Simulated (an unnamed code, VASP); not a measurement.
TiH in VASP and in the unnamed code

File INCAR:

```
ALGO     = Normal         # electronic algorithm
EDIFF    = 1E-6           # SCF threshold, eV
ENCUT    = 520            # plane-wave cutoff, eV
GGA      = CA             # functional
ISIF     = 2              # what is computed and relaxed
ISMEAR   = 0              # smearing method
LASPH    = True           # aspherical terms in the spheres
LCHARG   = True           # write CHGCAR
LELF     = True           # ELF
LREAL    = False          # projectors in reciprocal space
LVHAR    = True         
LWAVE    = False          # write WAVECAR
NBANDS   = 14             # bands
NELM     = 80             # most SCF steps
PREC     = Accurate       # precision mode
SIGMA    = 0.15           # smearing width, eV
```

Contents of KPOINTS:

```
k-points
0
Gamma
  18 18 18
```

The input POSCAR:

```
TiH
1.0
    0.0000000000      2.0516219871      2.0516219871
    2.0994247794      0.0000000000      2.0516219871
    2.0994247794      2.0516219871      0.0000000000
Ti H
1 1
Direct
   -0.0001909149      0.0001909149      0.0001909149
    0.5090659976      0.4909340024      0.4909340024
```

Input for the unnamed code:

```yaml
crystal:
  lattice:
    - [0.0, 2.0516219871, 2.0516219871]
    - [2.0994247794, 0.0, 2.0516219871]
    - [2.0994247794, 2.0516219871, 0.0]
  atoms:
    - { symbol: Ti, position: [-0.0001909149, 0.0001909149, 0.0001909149] }
    - { symbol: H, position: [0.5090659976, 0.4909340024, 0.4909340024] }
basis:
  ecutwfc: 520.0
kpoints:
  mp_grid: { grid: [18, 18, 18] }
hamiltonian:
  xc: lda
scf:
  occupations: { method: gaussian, width: 0.15 }
output:
  forces: true
  stress: true
  eigenvalues: true
```

Change from the starting cell: mode 4 frozen in at -0.037 Å, normal strain along x +0.0233.

Alike in both runs: task single point; functional LDA; k mesh 18 × 18 × 18; occupations gaussian, width 0.15 eV; no spin polarisation.

```csv
,VASP,unnamed code
version,VASP 6.6.1,unnamed code
potentials or method,"VASP PAW LDA potentials, release 64 (Ti_sv, H)","scalar-relativistic, plane waves, PAW"
plane-wave cutoff (eV),520,520
valence electrons in the cell,13,13
```

|  | VASP | unnamed code | unnamed code less VASP |
| --- | --- | --- | --- |
| gap on the k mesh at the Fermi level (eV) | none | none | - |
| pressure (GPa) | -3.3 | -3.5 | -0.12 |
| traceless stress, the component that is largest in VASP (GPa) | 0.62 | 0.62 | +0.001 |
| rms of the force components (eV/Å) | 0.050 | 0.050 | -0.0006 |

LDA's correlation is that of Perdew and Zunger in VASP and of Perdew and Wang (1992) in the unnamed code. Atom by atom the forces differ by 0.001 eV/Å (rms over components). A gap of «none» marks a metal or a gap that the smearing closes.

Cost of the runs:

|  | VASP | unnamed code |
| --- | --- | --- |
| wall time | not given | 4.3 s |
| run on | 1 core | 1 thread |
| processor | Intel Xeon 8259CL | AMD EPYC 9R45 (Zen 5) |
| launch command | `mpirun -np 1 vasp_std > vasp.out` | `dft run input.yaml --threads 1 --pin off --max-ram 2048MiB --backend cpu --events-out ev --progress --plain --runs-dir out` |

Each time is that of a single run on a host shared with other jobs, which can slow it. A run may also have computed things that aren't shown. The unnamed code was a development build.
